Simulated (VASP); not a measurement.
# Sc2AlN2 (P-1) in VASP: single point with PBE

Aim: the single point of Sc2AlN2 with PBE.

Program: VASP 6.6.1. These are calculated values, not measurements. Logs are shortened: lines on timing, memory, paths and dates and some standing lists are left out, and cuts for length are marked.

### Step 1. The cell of the first run

The typed cell holds 5 atoms: a = 3.033 Å, b = 5.059 Å, c = 6.486 Å, α = 56.13°, β = 89.93°, γ = 89.93°.

The cell was generated, and may not be a known phase.

### Step 2. Single point, PBE

The input, INCAR:

```
PREC     = Accurate       # precision mode
ENCUT    = 600            # plane-wave cutoff, eV
EDIFF    = 1E-6           # SCF threshold, eV
ISMEAR   = 0              # smearing method
SIGMA    = 0.2            # smearing width, eV
LREAL    = False          # projectors in reciprocal space
LASPH    = True           # aspherical terms in the spheres
NELM     = 120            # most SCF steps
ALGO     = Normal         # electronic algorithm
ISIF     = 2              # what is computed and relaxed
LWAVE    = False          # write WAVECAR
LCHARG   = True           # write CHGCAR
GGA      = PE             # functional
LELF     = True           # ELF
LVHAR    = True         
NBANDS   = 26             # bands
GGA_COMPAT= False
```

The input, KPOINTS:

```
Automatic mesh
0
Gamma
  4 4 3
```

The input, POSCAR:

```
Sc2AlN2
1.0
    3.0197304330     -0.2492312941     -0.1359065253
    0.4496949505      4.9879589181      0.7150134123
    0.5005011418      2.7840134893      5.8361728655
Sc Al N
2 1 2
Direct
    0.0000000000      0.0000000000      0.0000000000
    0.5000000000      0.0000000000      0.5000000000
    0.5000000000      0.5000000000      0.0000000000
    0.9997809579      0.7985840910      0.7868642257
    0.0002190421      0.2014159090      0.2131357743
```

Potentials or basis: VASP PAW PBE potentials, release 64 (Sc_sv, Al, N).

On the command line:

```console
$ cat potpaw_PBE.64/Sc_sv/POTCAR potpaw_PBE.64/Al/POTCAR potpaw_PBE.64/N/POTCAR > POTCAR
$ mpirun -np 1 vasp_std > vasp.out
```

OUTCAR:

```text
PREC = Accurate
   ENCUT = 600
   EDIFF = 1E-6
   ISMEAR = 0
   LREAL = False
   LASPH = True
   NELM = 120
   ISIF = 2
   GGA = PE

 ion  position               nearest neighbor table
   1  0.000  0.000  0.000-   4 2.13   5 2.13   3 2.95   3 2.95   3 2.95   3 2.95
   2  0.500  0.000  0.500-   5 2.16   4 2.16   5 2.17   4 2.17   3 2.79   3 2.79
   3  0.500  0.500  0.000-   4 2.04   5 2.04   5 2.04   4 2.04   2 2.79   2 2.79   1 2.95   1 2.95
                             1 2.95   1 2.95
   4  1.000  0.799  0.787-   3 2.04   3 2.04   1 2.13   2 2.16   2 2.17
   5  0.000  0.201  0.213-   3 2.04   3 2.04   1 2.13   2 2.16   2 2.17

  LATTYP: Found a triclinic cell.
 ALAT       =     6.3460350774
 B/A-ratio  =     0.4779432236
 C/A-ratio  =     0.7971863614
 COS(alpha) =     0.0011487866
 COS(beta)  =     0.2282013471
 COS(gamma) =     0.4775943950

  Lattice vectors:

 A1 = (  -2.9689242417,  -1.9547141347,   5.2570659785)
 A2 = (  -3.0197304330,   0.2492312941,   0.1359065253)
 A3 = (  -0.4496949505,  -4.9879589181,  -0.7150134123)

Analysis of symmetry for initial positions (statically):
=====================================================================
 Subroutine PRICEL returns:
 Original cell was already a primitive cell.

 Routine SETGRP: Setting up the symmetry group for a
 triclinic supercell.

 Subroutine GETGRP returns: Found  2 space group operations
 (whereof  2 operations were pure point group operations)
 out of a pool of  2 trial point group operations.

The static configuration has the point symmetry S_2 .

Analysis of symmetry for dynamics (positions and initial velocities):
=====================================================================
 Subroutine PRICEL returns:
 Original cell was already a primitive cell.

 Routine SETGRP: Setting up the symmetry group for a
 triclinic supercell.

 Subroutine GETGRP returns: Found  2 space group operations
 (whereof  2 operations were pure point group operations)
 out of a pool of  2 trial point group operations.

The dynamic configuration has the point symmetry S_2 .

 Subroutine INISYM returns: Found  2 space group operations
 (whereof  2 operations are pure point group operations),
 and found     1 'primitive' translations

----------------------------------------------------------------------------------------

                                     Primitive cell

  volume of cell :      82.6291

  direct lattice vectors                    reciprocal lattice vectors
     3.019730433 -0.249231294 -0.135906525     0.328213492 -0.027431409 -0.015061551
     0.449694951  4.987958918  0.715013412     0.013024363  0.214109696 -0.103253109
     0.500501142  2.784013489  5.836172866     0.006047415 -0.026870248  0.183644388

  length of vectors
     3.033044462  5.058972613  6.485533611     0.329702031  0.238062598  0.185698257

  position of ions in fractional coordinates (direct lattice)
     0.000000000  0.000000000  0.000000000
     0.500000000  1.000000000  0.500000000
     0.500000000  0.500000000  0.000000000
     0.999780958  0.798584091  0.786864226
     0.000219042  0.201415909  0.213135774

  ion indices of the primitive-cell ions
   primitive index   ion index
                 1           1
                 2           2
                 3           3
                 4           4
                 5           5

----------------------------------------------------------------------------------------

 KPOINTS: Automatic mesh

Automatic generation of k-mesh.
 Grid dimensions read from file:
 generate k-points for:    4    4    3

 Generating k-lattice:

  Cartesian coordinates                     Fractional coordinates (reciprocal lattice)
     0.082053373 -0.006857852 -0.003765388     0.250000000  0.000000000  0.000000000
     0.003256091  0.053527424 -0.025813277     0.000000000  0.250000000 -0.000000000
     0.002015805 -0.008956749  0.061214796     0.000000000  0.000000000  0.333333333

  Length of vectors
     0.082425508  0.059515649  0.061899419

  Shift w.r.t. Gamma in fractional coordinates (k-lattice)
     0.000000000  0.000000000  0.000000000

 Subroutine IBZKPT returns following result:
 ===========================================

 Found     26 irreducible k-points:

 Following reciprocal coordinates:
            Coordinates               Weight
  0.000000  0.000000  0.000000      1.000000
  0.250000 -0.000000 -0.000000      2.000000
  0.500000 -0.000000 -0.000000      1.000000
  0.000000  0.250000  0.000000      2.000000
  0.250000  0.250000  0.000000      2.000000
  0.500000  0.250000  0.000000      2.000000
[... 16 lines left out ...]
 -0.000000 -0.250000  0.333333      2.000000
  0.250000 -0.250000  0.333333      2.000000
 [... further k-points ...]
   k-points           NKPTS =     26   k-points in BZ     NKDIM =     26   number of bands    NBANDS=     26
   number of dos      NEDOS =    301   number of ions     NIONS =      5
   total plane-waves  NPLWV =  51840
   dimension x,y,z NGX =    24 NGY =   40 NGZ =   54
   dimension x,y,z NGXF=    48 NGYF=   80 NGZF=  108
   ions per type =               2   1   2
   NGX,Y,Z   is equivalent  to a cutoff of  13.15, 13.14, 13.84 a.u.
   NGXF,Y,Z  is equivalent  to a cutoff of  26.31, 26.29, 27.68 a.u.
 SYSTEM =  unknown system
   PREC   = accura    normal or accurate (medium, high low for compatibility)
   ISTART =      0    job   : 0-new  1-cont  2-samecut
   ICHARG =      2    charge: 1-file 2-atom 10-const
   ISPIN  =      1    spin polarized calculation?
   LNONCOLLINEAR =      F non collinear calculations
   LSORBIT =      F    spin-orbit coupling
   LASPH  =      T    aspherical Exc in radial PAW
   ENCUT  =  600.0 eV  44.10 Ry    6.64 a.u.   6.06 10.10 12.95*2*pi/ulx,y,z
   NELM   =    120;   NELMIN=  2; NELMDL= -5     # of ELM steps
   EDIFF  = 0.1E-05   stopping-criterion for ELM
   LREAL  =      F    real-space projection
   EDIFFG = 0.1E-04   stopping-criterion for IOM
   NSW    =      0    number of steps for IOM
   IBRION =     -1    ionic relax: 0-MD 1-quasi-New 2-CG
   NFREE  =      0    steps in history (QN), initial steepest desc. (CG)
   ISIF   =      2    stress and relaxation
   ISYM   =      2    0-nonsym 1-usesym 2-fastsym
   POTIM  = 0.5000    time-step for ionic-motion
   TEBEG  =    0.0;   TEEND  =   0.0 temperature during run
   PSTRESS=    0.0 pullay stress
   NELECT =      35.0000    total number of electrons
   NUPDOWN=      -1.0000    fix difference up-down
   EMIN   =  10.00;   EMAX   =-10.00  energy-range for DOS
   EFERMI =   0.00;   METHOD = LEGACY
   ISMEAR =     0;   SIGMA  =   0.20  broadening in eV -4-tet -1-fermi 0-gaus
   EFERMI_NEDOS =   21; number of points for ismear=-14 and -15
   IALGO  =     38    algorithm
   IMIX   =      4    mixing-type and parameters
     AMIX     =   0.40;   BMIX     =  1.00
     AMIX_MAG =   1.60;   BMIX_MAG =  1.00
  volume/ion in A,a.u.               =      16.53       111.52
  Fermi-wavevector in a.u.,A,eV,Ry     =   1.229475  2.323372 20.566700  1.511610
  Thomas-Fermi vector in A             =   2.364361
   LORBIT       =      0    0 simple, 1 ext, 2 COOP (PROOUT), +10 PAW based schemes
   GGA     = PE    functional components
   LHFCALC =     F    Hartree Fock is set to
   AEXX    =    0.0000 exact exchange contribution
   IVDW    =     0    specifies the selected vdW correction
   LEPSILON=     F    determine dielectric tensor
   LRPA    =     F    only Hartree local field effects (RPA)
 non-spin polarized calculation
 Gauss-broadening in eV      SIGMA  =   0.20
  energy-cutoff  :      600.00
  volume of cell :       82.63
 maximum number of plane-waves:      2786
   NGX = 13   NGY = 21   NGZ = 25

 number of electron      35.0000004 magnetization

 Free energy of the ion-electron system (eV)
  ---------------------------------------------------
  ext. energy  EPLUGINS =         0.00000000
  ---------------------------------------------------
  free energy    TOTEN  =       -37.24417100 eV

  energy without entropy =      -37.19381997  energy(sigma->0) =      -37.21899548

 E-fermi :   4.6250     XC(G=0):  -9.7963

 val. band max:        4.5670279470   @ k =  -0.0000   0.2500   0.3333
 cond. band min:       4.6304055277   @ k =  -0.2500  -0.2500   0.3333
 fundamental gap:      0.0633775807
 Fermi energy:         4.6250484330

 k-point     1 :       0.0000    0.0000    0.0000
  band No.  band energies     occupation
      1     -45.0831      2.00000
      2     -44.7694      2.00000
      3     -23.8690      2.00000
      4     -23.8305      2.00000
      5     -23.5901      2.00000
      6     -23.4402      2.00000
[... 18 lines left out ...]
     25       8.0580      0.00000
     26       8.1881      0.00000

 k-point     2 :       0.2500   -0.0000   -0.0000
  band No.  band energies     occupation
      1     -45.0566      2.00000
      2     -44.7454      2.00000
      3     -23.8073      2.00000
      4     -23.7956      2.00000
      5     -23.7025      2.00000
      6     -23.5660      2.00000
[... 18 lines left out ...]
     25       8.0589      0.00000
     26       8.7819      0.00000

 k-point     3 :       0.5000   -0.0000   -0.0000
  band No.  band energies     occupation
      1     -45.0299      2.00000
      2     -44.7213      2.00000
      3     -23.9535      2.00000
      4     -23.7805      2.00000
      5     -23.7209      2.00000
      6     -23.6178      2.00000
[... 572 lines left out ...]
 k-point    23 :      -0.0000   -0.2500    0.3333
  band No.  band energies     occupation
      1     -45.0828      2.00000
      2     -44.7695      2.00000
      3     -23.8563      2.00000
      4     -23.8255      2.00000
      5     -23.5916      2.00000
      6     -23.4396      2.00000
[... 18 lines left out ...]
     25       7.6766      0.00000
     26       8.1564      0.00000

 k-point    24 :       0.2500   -0.2500    0.3333
  band No.  band energies     occupation
      1     -45.0564      2.00000
      2     -44.7455      2.00000
      3     -23.8089      2.00000
      4     -23.7873      2.00000
      5     -23.7092      2.00000
      6     -23.5672      2.00000
[... 18 lines left out ...]
     25       7.8887      0.00000
     26       8.0851      0.00000

 [... further k-points ...]

------------------------ aborting loop because EDIFF is reached ----------------------------------------

  FORCE on cell =-STRESS in cart. coord.  units (eV):
  Direction    XX          YY          ZZ          XY          YZ          ZX
  --------------------------------------------------------------------------------------
  -------------------------------------------------------------------------------------
  Total        0.1450741     -0.0180825      0.3328330     -0.0320891      0.1861876     -0.0025818
  in kB        2.8129861     -0.3506201      6.4536288     -0.6222072      3.6101752     -0.0500615
  external PRESSURE =       2.9719983 kB  Pullay stress =       0.0000000 kB

 VOLUME and BASIS-vectors are now :
 -----------------------------------------------------------------------------
  energy-cutoff  :      600.00
  volume of cell :       82.63
      direct lattice vectors                 reciprocal lattice vectors
     3.019730433 -0.249231294 -0.135906525     0.328213492 -0.027431409 -0.015061551
     0.449694951  4.987958918  0.715013412     0.013024363  0.214109696 -0.103253109
     0.500501142  2.784013489  5.836172866     0.006047415 -0.026870248  0.183644388

 POSITION                                       TOTAL-FORCE (eV/Angst)
 -----------------------------------------------------------------------------------
      0.00000      0.00000      0.00000        -0.000000      0.000000      0.000000
      1.76012      1.26739      2.85013         0.000000      0.000000      0.000000
      1.73471      2.36936      0.28955        -0.000000      0.000000      0.000000
      3.77201      5.92477      5.02740        -0.000299     -0.037468      0.020696
      0.19791      1.59797      1.38788         0.000299      0.037468     -0.020696
 -----------------------------------------------------------------------------------
    total drift:                                0.000000     -0.000000      0.000000

  FREE ENERGIE OF THE ION-ELECTRON SYSTEM (eV)
  ---------------------------------------------------
  free  energy   TOTEN  =       -37.2441709964 eV

  energy  without entropy=      -37.1938199693  energy(sigma->0) =      -37.21899548
```

Wall time 65 s (1 thread of Intel Xeon 8481C, shared host); peak memory 0.25 GiB.

Results:

* Free energy: -37.2442 eV
* Pressure: 0.3 GPa
* Largest force: 0.043 eV/Å
* Band gap on the k mesh: zero (an odd number of electrons rules out a gap without spin polarisation)

Forces on the atoms (eV/Å):
```
Sc   0.000  0.000  0.000
Sc   0.000  0.000  0.000
Al   0.000  0.000  0.000
N    0.000 -0.037  0.021
N    0.000  0.037 -0.021
```

Caveat: the k points lie up to 0.52 Å⁻¹ apart, too coarse for converged energies and pressures of a metal.

The gap in the log of VASP goes by the Fermi energy; the results here count the filled bands.